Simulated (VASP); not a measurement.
# As (R-3m) in VASP: a series of runs

Runs on As. Level: PBE. Tasks: electric field gradients.

All numbers are computed with VASP 6.6.1; they aren't measurements. Logs are shortened: lines on timing, memory, paths and dates and some standing lists are left out, and cuts for length are marked.

### Step 1. The cell of the first run

Symmetry: R-3m, No. 166, trigonal system. The conventional cell has a = 3.734 Å, b = 3.734 Å, c = 10.387 Å, α = 90.00°, β = 90.00°, γ = 120.00°. Within 3.3 Å of As (site symmetry 3m) lie 6 As at 2.50 to 3.08 Å.

### Step 2. Electric field gradients, PBE (20.91 Å³/atom)

Contents of INCAR:

```
SYSTEM = As
PREC = Accurate
ENCUT = 400
EDIFF = 1E-8
ISMEAR = -1
SIGMA = 0.05
LREAL = .False.
LASPH = .True.
NELM = 120
ALGO = Normal
ISIF = 2
LWAVE = .False.
LCHARG = .False.
GGA = PE
LEFG = .True.
NBANDS = 22
GGA_COMPAT = .False.
```

Contents of KPOINTS:

```
Automatic mesh
0
Gamma
  13 13 13
  0 0 0
```

Contents of POSCAR:

```
As
1.0
    1.8671333092      1.0779899187      3.4623748656
   -1.8671333092      1.0779899187      3.4623748656
    0.0000000000     -2.1559798374      3.4623748656
As
2
Direct
    0.2275400000      0.2275400000      0.2275400000
    0.7724600000      0.7724600000      0.7724600000
```

Potentials or basis: VASP PAW PBE potentials, release 64 (As_d).

The run is started by

```bash
$ cat potpaw_PBE.64/As_d/POTCAR > POTCAR
$ mpirun -np 1 vasp_std > vasp.out
```

OUTCAR:

```text
SYSTEM = As
   PREC = Accurate
   ENCUT = 400
   EDIFF = 1E-8
   ISMEAR = -1
   LREAL = .False.
   LASPH = .True.
   NELM = 120
   ISIF = 2
   GGA = PE

 ion  position               nearest neighbor table
   1  0.228  0.228  0.228-   2 2.50   2 2.50   2 2.50
   2  0.772  0.772  0.772-   1 2.50   1 2.50   1 2.50

  LATTYP: Found a trigonal (rhomboedric) cell.
 ALAT       =     4.0787606903
 COS(alpha) =     0.5808936906

  Lattice vectors:

 A1 = (   1.8671333092,   1.0779899187,   3.4623748656)
 A2 = (  -1.8671333092,   1.0779899187,   3.4623748656)
 A3 = (   0.0000000000,  -2.1559798374,   3.4623748656)

Analysis of symmetry for initial positions (statically):
=====================================================================
 Subroutine PRICEL returns:
 Original cell was already a primitive cell.

 Routine SETGRP: Setting up the symmetry group for a
 trigonal (rhombohedral) supercell.

 Subroutine GETGRP returns: Found 12 space group operations
 (whereof 12 operations were pure point group operations)
 out of a pool of 12 trial point group operations.

The static configuration has the point symmetry D_3d.

Analysis of symmetry for dynamics (positions and initial velocities):
=====================================================================
 Subroutine PRICEL returns:
 Original cell was already a primitive cell.

 Routine SETGRP: Setting up the symmetry group for a
 trigonal (rhombohedral) supercell.

 Subroutine GETGRP returns: Found 12 space group operations
 (whereof 12 operations were pure point group operations)
 out of a pool of 12 trial point group operations.

The dynamic configuration has the point symmetry D_3d.

 Subroutine INISYM returns: Found 12 space group operations
 (whereof 12 operations are pure point group operations),
 and found     1 'primitive' translations

----------------------------------------------------------------------------------------

                                     Primitive cell

  volume of cell :      41.8134

  direct lattice vectors                    reciprocal lattice vectors
     1.867133309  1.077989919  3.462374866     0.267790199  0.154608743  0.096273034
    -1.867133309  1.077989919  3.462374866    -0.267790199  0.154608743  0.096273034
     0.000000000 -2.155979837  3.462374866     0.000000000 -0.309217487  0.096273034

  length of vectors
     4.078760690  4.078760690  4.078760690     0.323857918  0.323857918  0.323857918

  position of ions in fractional coordinates (direct lattice)
     0.227540000  0.227540000  0.227540000
     0.772460000  0.772460000  0.772460000

  ion indices of the primitive-cell ions
   primitive index   ion index
                 1           1
                 2           2

----------------------------------------------------------------------------------------

 KPOINTS: Automatic mesh

Automatic generation of k-mesh.
 Grid dimensions read from file:
 generate k-points for:   13   13   13

 Generating k-lattice:

  Cartesian coordinates                     Fractional coordinates (reciprocal lattice)
     0.020599246  0.011892980  0.007405618     0.076923077 -0.000000000  0.000000000
    -0.020599246  0.011892980  0.007405618    -0.000000000  0.076923077  0.000000000
     0.000000000 -0.023785961  0.007405618     0.000000000  0.000000000  0.076923077

  Length of vectors
     0.024912148  0.024912148  0.024912148

  Shift w.r.t. Gamma in fractional coordinates (k-lattice)
     0.000000000  0.000000000  0.000000000

 Subroutine IBZKPT returns following result:
 ===========================================

 Found    231 irreducible k-points:

 Following reciprocal coordinates:
            Coordinates               Weight
  0.000000  0.000000  0.000000      1.000000
  0.076923 -0.000000  0.000000      6.000000
  0.153846 -0.000000  0.000000      6.000000
  0.230769  0.000000  0.000000      6.000000
  0.307692 -0.000000  0.000000      6.000000
  0.384615 -0.000000  0.000000      6.000000
[... 16 lines left out ...]
  0.384615  0.153846  0.000000     12.000000
  0.461538  0.153846  0.000000     12.000000
 [... further k-points ...]
   k-points           NKPTS =    231   k-points in BZ     NKDIM =    231   number of bands    NBANDS=     22
   number of dos      NEDOS =    301   number of ions     NIONS =      2
   total plane-waves  NPLWV =  21952
   dimension x,y,z NGX =    28 NGY =   28 NGZ =   28
   dimension x,y,z NGXF=    56 NGYF=   56 NGZF=   56
   ions per type =               2
   NGX,Y,Z   is equivalent  to a cutoff of  11.41, 11.41, 11.41 a.u.
   NGXF,Y,Z  is equivalent  to a cutoff of  22.83, 22.83, 22.83 a.u.
 SYSTEM =  As
   PREC   = accura    normal or accurate (medium, high low for compatibility)
   ISTART =      0    job   : 0-new  1-cont  2-samecut
   ICHARG =      2    charge: 1-file 2-atom 10-const
   ISPIN  =      1    spin polarized calculation?
   LNONCOLLINEAR =      F non collinear calculations
   LSORBIT =      F    spin-orbit coupling
   LASPH  =      T    aspherical Exc in radial PAW
   ENCUT  =  400.0 eV  29.40 Ry    5.42 a.u.   6.65  6.65  6.65*2*pi/ulx,y,z
   NELM   =    120;   NELMIN=  2; NELMDL= -5     # of ELM steps
   EDIFF  = 0.1E-07   stopping-criterion for ELM
   LREAL  =      F    real-space projection
   EDIFFG = 0.1E-06   stopping-criterion for IOM
   NSW    =      0    number of steps for IOM
   IBRION =     -1    ionic relax: 0-MD 1-quasi-New 2-CG
   NFREE  =      0    steps in history (QN), initial steepest desc. (CG)
   ISIF   =      2    stress and relaxation
   ISYM   =      2    0-nonsym 1-usesym 2-fastsym
   POTIM  = 0.5000    time-step for ionic-motion
   TEBEG  =    0.0;   TEEND  =   0.0 temperature during run
   PSTRESS=    0.0 pullay stress
   NELECT =      30.0000    total number of electrons
   NUPDOWN=      -1.0000    fix difference up-down
   EMIN   =  10.00;   EMAX   =-10.00  energy-range for DOS
   EFERMI =   0.00;   METHOD = LEGACY
   ISMEAR =    -1;   SIGMA  =   0.05  broadening in eV -4-tet -1-fermi 0-gaus
   EFERMI_NEDOS =   21; number of points for ismear=-14 and -15
   IALGO  =     38    algorithm
   IMIX   =      4    mixing-type and parameters
     AMIX     =   0.40;   BMIX     =  1.00
     AMIX_MAG =   1.60;   BMIX_MAG =  1.00
  volume/ion in A,a.u.               =      20.91       141.09
  Fermi-wavevector in a.u.,A,eV,Ry     =   1.465582  2.769548 29.224371  2.147931
  Thomas-Fermi vector in A             =   2.581422
   LORBIT       =      0    0 simple, 1 ext, 2 COOP (PROOUT), +10 PAW based schemes
   GGA     = PE    functional components
   LHFCALC =     F    Hartree Fock is set to
   AEXX    =    0.0000 exact exchange contribution
   IVDW    =     0    specifies the selected vdW correction
   LEPSILON=     F    determine dielectric tensor
   LRPA    =     F    only Hartree local field effects (RPA)
 non-spin polarized calculation
  energy-cutoff  :      400.00
  volume of cell :       41.81
 maximum number of plane-waves:       771
   NGX = 13   NGY = 13   NGZ = 13

 number of electron      29.9999989 magnetization

 Free energy of the ion-electron system (eV)
  ---------------------------------------------------
  ext. energy  EPLUGINS =         0.00000000
  ---------------------------------------------------
  free energy    TOTEN  =        -9.30929994 eV

  energy without entropy =       -9.30826270  energy(sigma->0) =       -9.30878132

 E-fermi :   4.1756     XC(G=0): -10.8129

 val. band max:        4.1365508859   @ k =   0.4615   0.0769   0.0769
 cond. band min:       4.2288686986   @ k =   0.3846   0.1538   0.1538
 fundamental gap:      0.0923178128
 Fermi energy:         4.1755669374

 k-point     1 :       0.0000    0.0000    0.0000
  band No.  band energies     occupation
      1     -32.2534      2.00000
      2     -32.2534      2.00000
      3     -32.2049      2.00000
      4     -32.2049      2.00000
      5     -32.1727      2.00000
      6     -32.1315      2.00000
[... 14 lines left out ...]
     21      11.3331      0.00000
     22      12.8916      0.00000

 k-point     2 :       0.0769   -0.0000    0.0000
  band No.  band energies     occupation
      1     -32.2527      2.00000
      2     -32.2515      2.00000
      3     -32.2042      2.00000
      4     -32.2036      2.00000
      5     -32.1723      2.00000
      6     -32.1325      2.00000
[... 542 lines left out ...]
 k-point    24 :       0.4615    0.1538    0.0000
  band No.  band energies     occupation
      1     -32.2428      2.00000
      2     -32.2079      2.00000
      3     -32.1891      2.00000
      4     -32.1810      2.00000
      5     -32.1589      2.00000
      6     -32.1572      2.00000
[... 14 lines left out ...]
     21      14.4108      0.00000
     22      16.3332      0.00000

 [... further k-points ...]

------------------------ aborting loop because EDIFF is reached ----------------------------------------

  FORCE on cell =-STRESS in cart. coord.  units (eV):
  Direction    XX          YY          ZZ          XY          YZ          ZX
  --------------------------------------------------------------------------------------
  -------------------------------------------------------------------------------------
  Total        1.5027947      1.5027947      1.0904391      0.0000000      0.0000000      0.0000000
  in kB       57.5830784     57.5830784     41.7827119      0.0000000      0.0000000      0.0000000
  external PRESSURE =      52.3162896 kB  Pullay stress =       0.0000000 kB

 VOLUME and BASIS-vectors are now :
 -----------------------------------------------------------------------------
  energy-cutoff  :      400.00
  volume of cell :       41.81
      direct lattice vectors                 reciprocal lattice vectors
     1.867133309  1.077989919  3.462374866     0.267790199  0.154608743  0.096273034
    -1.867133309  1.077989919  3.462374866    -0.267790199  0.154608743  0.096273034
     0.000000000 -2.155979837  3.462374866     0.000000000 -0.309217487  0.096273034

 POSITION                                       TOTAL-FORCE (eV/Angst)
 -----------------------------------------------------------------------------------
      0.00000      0.00000      2.36349         0.000000      0.000000      0.377522
      0.00000      0.00000      8.02364         0.000000      0.000000     -0.377522
 -----------------------------------------------------------------------------------
    total drift:                               -0.000000      0.000000     -0.000000

  FREE ENERGIE OF THE ION-ELECTRON SYSTEM (eV)
  ---------------------------------------------------
  free  energy   TOTEN  =        -9.3092999375 eV

  energy  without entropy=       -9.3082627017  energy(sigma->0) =       -9.30878132

 Electric field gradients (V/A^2)
---------------------------------------------------------------------
 ion       V_xx      V_yy      V_zz      V_xy      V_xz      V_yz
---------------------------------------------------------------------
   1      24.656    24.656   -49.312    -0.000     0.000    -0.000
   2      24.656    24.656   -49.312    -0.000     0.000    -0.000
---------------------------------------------------------------------

 Electric field gradients after diagonalization (V/A^2)
 (convention: |V_zz| > |V_xx| > |V_yy|)
----------------------------------------------------------------------
 ion       V_xx      V_yy      V_zz     asymmetry (V_yy - V_xx)/ V_zz
----------------------------------------------------------------------
   1      24.656    24.656   -49.312       0.000
   2      24.656    24.656   -49.312       0.000
----------------------------------------------------------------------

           NMR quadrupolar parameters

 Cq : quadrupolar parameter    Cq=e*Q*V_zz/h
 eta: asymmetry parameters     (V_yy - V_xx)/ V_zz
 Q  : nuclear electric quadrupole moment in mb (millibarn)
----------------------------------------------------------------------
 ion       Cq(MHz)       eta       Q (mb)
----------------------------------------------------------------------
   1      -0.119       0.000       1.000
   2      -0.119       0.000       1.000
----------------------------------------------------------------------
```

Wall time 73 s (1 thread of Intel Xeon 6975P-C (Granite Rapids), shared host); peak memory 0.23 GiB.

Results:

```
Free energy                             : -9.3093 eV
Pressure                                : 5.2 GPa
Largest force                           : 0.378 eV/Å
Band gap on the k mesh                  : zero (bands 15 and 16 overlap by 0.38 eV)
Largest electric field gradient by atom : As -49.3 V/Å²
```

Forces in eV/Å, atoms in the order of the input:
```
As   0.000  0.000  0.378
As   0.000  0.000 -0.378
```

Stress tensor (GPa, compression positive):
```
5.76 0.00 0.00
0.00 5.76 0.00
0.00 0.00 4.18
```

Electric field gradients, principal values (V/Å²):
```tsv
atom	least	middle	greatest (by size)
1 As	24.656	24.656	-49.312
2 As	24.656	24.656	-49.312
```

Caveat: the cell stands under pressure; without QUAD_EFG the Cq values of the log hold for a quadrupole moment of 1 mb, not for the nuclei.

### Step 3. Electric field gradients, PBE

This run uses another cell than the first one, of 21.33 Å³/atom.

Contents of INCAR:

```
PREC = Accurate
ENCUT = 400
EDIFF = 1E-8
ISMEAR = -1
SIGMA = 0.05
LREAL = F
LASPH = T
NELM = 120
ALGO = Normal
ISIF = 2
LWAVE = F
LCHARG = F
GGA = PE
LEFG = T
NBANDS = 22
GGA_COMPAT = F
```

Contents of KPOINTS:

```
regular mesh
0
Gamma
  13 13 13
```

Contents of POSCAR:

```
As
1.0
    1.8797494575      1.0852738553      3.4857700000
   -1.8797494575      1.0852738553      3.4857700000
    0.0000000000     -2.1705477106      3.4857700000
As
2
Direct
    0.2275400000      0.2275400000      0.2275400000
    0.7724600000      0.7724600000      0.7724600000
```

Potentials or basis: VASP PAW PBE potentials, release 64 (As_d).

The run is started by

```bash
$ cat potpaw_PBE.64/As_d/POTCAR > POTCAR
$ mpirun -np 1 vasp_std > vasp.out
```

OUTCAR:

```text
PREC = Accurate
   ENCUT = 400
   EDIFF = 1E-8
   ISMEAR = -1
   LREAL = F
   LASPH = T
   NELM = 120
   ISIF = 2
   GGA = PE

 ion  position               nearest neighbor table
   1  0.228  0.228  0.228-   2 2.52   2 2.52   2 2.52
   2  0.772  0.772  0.772-   1 2.52   1 2.52   1 2.52

  LATTYP: Found a trigonal (rhomboedric) cell.
 ALAT       =     4.1063207202
 COS(alpha) =     0.5808936906

  Lattice vectors:

 A1 = (   1.8797494575,   1.0852738553,   3.4857700000)
 A2 = (  -1.8797494575,   1.0852738553,   3.4857700000)
 A3 = (   0.0000000000,  -2.1705477106,   3.4857700000)

Analysis of symmetry for initial positions (statically):
=====================================================================
 Subroutine PRICEL returns:
 Original cell was already a primitive cell.

 Routine SETGRP: Setting up the symmetry group for a
 trigonal (rhombohedral) supercell.

 Subroutine GETGRP returns: Found 12 space group operations
[... 786 lines left out ...]
  volume of cell :       42.67
      direct lattice vectors                 reciprocal lattice vectors
     1.879749457  1.085273855  3.485770000     0.265992895  0.153571070  0.095626887
    -1.879749457  1.085273855  3.485770000    -0.265992895  0.153571070  0.095626887
     0.000000000 -2.170547711  3.485770000     0.000000000 -0.307142139  0.095626887

 POSITION                                       TOTAL-FORCE (eV/Angst)
 -----------------------------------------------------------------------------------
      0.00000      0.00000      2.37946         0.000000     -0.000000      0.238907
      0.00000      0.00000      8.07785         0.000000      0.000000     -0.238907
 -----------------------------------------------------------------------------------
    total drift:                               -0.000000      0.000000     -0.000000

  FREE ENERGIE OF THE ION-ELECTRON SYSTEM (eV)
  ---------------------------------------------------
  free  energy   TOTEN  =        -9.3337957803 eV

  energy  without entropy=       -9.3328561343  energy(sigma->0) =       -9.33332596

 Electric field gradients (V/A^2)
---------------------------------------------------------------------
 ion       V_xx      V_yy      V_zz      V_xy      V_xz      V_yz
---------------------------------------------------------------------
   1      24.610    24.610   -49.220    -0.000     0.000    -0.000
   2      24.610    24.610   -49.220    -0.000     0.000    -0.000
---------------------------------------------------------------------

 Electric field gradients after diagonalization (V/A^2)
 (convention: |V_zz| > |V_xx| > |V_yy|)
----------------------------------------------------------------------
 ion       V_xx      V_yy      V_zz     asymmetry (V_yy - V_xx)/ V_zz
----------------------------------------------------------------------
   1      24.610    24.610   -49.220       0.000
   2      24.610    24.610   -49.220       0.000
----------------------------------------------------------------------

           NMR quadrupolar parameters

 Cq : quadrupolar parameter    Cq=e*Q*V_zz/h
 eta: asymmetry parameters     (V_yy - V_xx)/ V_zz
 Q  : nuclear electric quadrupole moment in mb (millibarn)
----------------------------------------------------------------------
 ion       Cq(MHz)       eta       Q (mb)
----------------------------------------------------------------------
   1      -0.119       0.000       1.000
   2      -0.119       0.000       1.000
----------------------------------------------------------------------
```

Wall time 100 s (1 thread of AMD EPYC 9R45 (Zen 5), shared host); peak memory 0.2 GiB.

What came out:

```yaml
Free_energy: -9.3338 eV
Pressure: 3.5 GPa
Largest_force: 0.239 eV/Å
Band_gap_on_the_k_mesh: zero (bands 15 and 16 overlap by 0.37 eV)
Largest_electric_field_gradient_by_atom: As -49.2 V/Å²
```

Forces on the atoms (eV/Å):
```
As   0.000  0.000  0.239
As   0.000  0.000 -0.239
```

Stress tensor (GPa, compression positive):
```
3.80 0.00 0.00
0.00 3.80 0.00
0.00 0.00 2.78
```

Electric field gradients, principal values (V/Å²):
```tsv
atom	least	middle	greatest (by size)
1 As	24.610	24.610	-49.220
2 As	24.610	24.610	-49.220
```

Caveat: the cell stands under pressure; without QUAD_EFG the Cq values of the log hold for a quadrupole moment of 1 mb, not for the nuclei.

(Continued in part 2 of 2.)

The gap in the log of VASP goes by the Fermi energy; the results here count the filled bands.